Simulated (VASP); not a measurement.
Wanted: the native input for a VASP 6.6.1 run.

- Task: single point
- Functional: PBE
- Potentials or basis: VASP PAW PBE potentials, release 64 (K_sv, B, F)
- Cutoff: 600 eV
- k mesh: 4 × 4 × 4
- Occupations: methfessel-paxton, width 0.0206 eV
- Spin: no spin polarisation
- Dipole correction: no
- Further INCAR settings: ALGO = Normal; EDIFF = 1e-06; NBANDS = 42

The structure of K2BF6 lies in POSCAR:

```
K2BF6
1.0
    0.0000000000      3.9497530000      3.9497530000
    3.9497530000      0.0000000000      3.9497530000
    3.9497530000      3.9497530000      0.0000000000
K B F
2 1 6
Direct
    0.2500000000      0.2500000000      0.2500000000
    0.7500000000      0.7500000000      0.7500000000
    0.0000000000      0.0000000000      0.0000000000
    0.7940000000      0.2060000000      0.2060000000
    0.2060000000      0.7940000000      0.2060000000
    0.2060000000      0.7940000000      0.7940000000
    0.7940000000      0.2060000000      0.7940000000
    0.2060000000      0.2060000000      0.7940000000
    0.7940000000      0.7940000000      0.2060000000
```

One way to write it, as run:

INCAR

```
SYSTEM = K2BF6
PREC = Accurate ; ENCUT = 600
EDIFF = 1E-6 ; ISMEAR = 1
SIGMA = 0.0206 ; LREAL = .FALSE.
LASPH = .TRUE. ; NELM = 120
ALGO = Normal ; ISIF = 2
LWAVE = .FALSE. ; LCHARG = .FALSE.
GGA = PE ; NBANDS = 42
GGA_COMPAT = .FALSE.
```

KPOINTS

```
Automatic mesh
0
G
  4 4 4
  0 0 0
```

Potentials or basis: VASP PAW PBE potentials, release 64 (K_sv, B, F).

Command:

```console
$ cat potpaw_PBE.64/K_sv/POTCAR potpaw_PBE.64/B/POTCAR potpaw_PBE.64/F/POTCAR > POTCAR
$ mpirun -np 1 vasp_std > vasp.out
```

Results of the run:

```json
{"Pressure": "0.8 GPa", "Largest force": "0.216 eV/Å", "Band gap on the k mesh": "zero (an odd number of electrons rules out a gap without spin polarisation)"}
```

Caveat: an odd number of electrons without spin polarisation forces a metal; a magnetic or distorted state may lie lower.

It took 89 s on 1 thread of Intel Xeon 8481C, on a shared host, peak memory 0.33 GiB.
